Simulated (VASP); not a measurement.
Input of a VASP 6.6.1 run:

Contents of POSCAR:

```
HfN
1.0
    3.2000541873      0.0000000000      0.0000000000
    0.0000000000      3.2000541873      0.0000000000
    0.0000000000      0.0000000000     20.5256000000
Hf N
3 3
Direct
    0.2500000000      0.2500000000      0.3960535220
    0.7500000000      0.7500000000      0.5000000286
    0.2500000000      0.2500000000      0.6039464183
    0.7500000000      0.7500000000      0.3853803642
    0.2500000000      0.2500000000      0.4999999793
    0.7500000000      0.7500000000      0.6146196876
```

Contents of INCAR.step1:

```
SYSTEM = HfN
ALGO = Normal ; EDIFF = 1E-4
ENCUT = 520 ; GGA = PE
ISMEAR = -1 ; LASPH = .TRUE.
LCHARG = .FALSE. ; LREAL = .FALSE.
LWAVE = .TRUE. ; NBANDS = 32
NELM = 80 ; PREC = Accurate
SIGMA = 0.1
```

Contents of INCAR.step2:

```
SYSTEM = HfN
ALGO = Normal ; EDIFF = 1E-6
ENCUT = 520 ; ISIF = 2
ISMEAR = -1 ; ISTART = 1
LASPH = .TRUE. ; LCHARG = .FALSE.
LMIXTAU = .TRUE. ; LREAL = .FALSE.
LWAVE = .FALSE. ; METAGGA = R2SCAN
NBANDS = 32 ; NELM = 80
PREC = Accurate ; SIGMA = 0.1
```

File KPOINTS:

```
k-points
0
G
  13 13 1
  0 0 0
```

Potentials or basis: VASP PAW PBE potentials, release 64 (Hf_pv, N).

Command:

```bash
$ cat potpaw_PBE.64/Hf_pv/POTCAR potpaw_PBE.64/N/POTCAR > POTCAR
$ cp INCAR.step1 INCAR
$ mpirun -np 1 vasp_std > vasp.out
$ cp INCAR.step2 INCAR
$ mpirun -np 1 vasp_std > vasp.out
```

(1) Estimate the largest force.

(2) Estimate the band gap on the k mesh.

Answers

(1) 0.092 eV/Å.

(2) zero (an odd number of electrons rules out a gap without spin polarisation).

Caveat: the PAW data sets were made with another functional, which shifts forces and pressure a little; spin-orbit coupling is left out, which moves the levels of the heavy elements.

The r2SCAN single point behind this (6 atoms in its input) took 11 min of wall time on one MPI rank of Intel Xeon 6975P-C (Granite Rapids). The host was shared, so the time is rough.
